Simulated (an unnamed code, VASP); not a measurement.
# One calculation of InAs, two programs

```xyz
4
Lattice="0.0000 -3.0934 -3.0934 0.0000 3.0934 -3.0934 6.1868 0.0000 0.0000" Properties=species:S:1:pos:R:3 pbc="T T T"
In    3.0934    0.0396   -3.0826
In    0.0000    0.0396   -0.0108
As    1.5467    1.4650   -1.5467
As    4.6401   -1.5864   -1.5467
```

Change from the starting cell: mode 9 frozen in at -0.021 Å and mode 12 at -0.061 Å (largest displacements).

Alike in both runs: task single point; functional PBE; k mesh 10 × 10 × 8; occupations gaussian, width 0.15 eV; no spin polarisation.

|  | VASP | unnamed code |
| --- | --- | --- |
| version | VASP 6.6.1 | unnamed code |
| potentials or method | VASP PAW PBE potentials, release 64 (In_d, As) | scalar-relativistic, plane waves, PAW |
| plane-wave cutoff (eV) | 500 | 420 |
| valence electrons in the cell | 36 | 56 |

The unnamed code gave:

* gap on the k mesh at the Fermi level (eV): none
* pressure (GPa): 0.2
* traceless stress, the component that is largest in VASP (GPa): -1.74
* rms of the force components (eV/Å): 0.400

Question: Which values does VASP return?

Answer: gap on the k mesh at the Fermi level (eV): none; pressure (GPa): 0.2; traceless stress, the component that is largest in VASP (GPa): -1.75; rms of the force components (eV/Å): 0.401.

Atom by atom the forces differ by 0.001 eV/Å (rms over components). A gap of «none» marks a metal or a gap that the smearing closes. VASP's potentials hold 36 valence electrons a cell and the unnamed code's 56, so a difference there can come from the potentials and not from the codes.

How long it took:

|  | VASP | unnamed code |
| --- | --- | --- |
| wall time | not given | 76 s |
| run on | 1 core | 2 threads |
| processor | virtual AMD Turin | Arm Neoverse N1 |
| launch command | `mpirun -np 1 vasp_std > vasp.out` | `dft run input.yaml --threads 2 --pin off --max-ram 4096MiB --backend cpu --events-out ev --progress --plain --runs-dir out` |

Each run was timed once on a host shared with other jobs, which can slow it. A run may also have computed things that aren't shown. The unnamed code was a development build. These times show the scale of the cost.
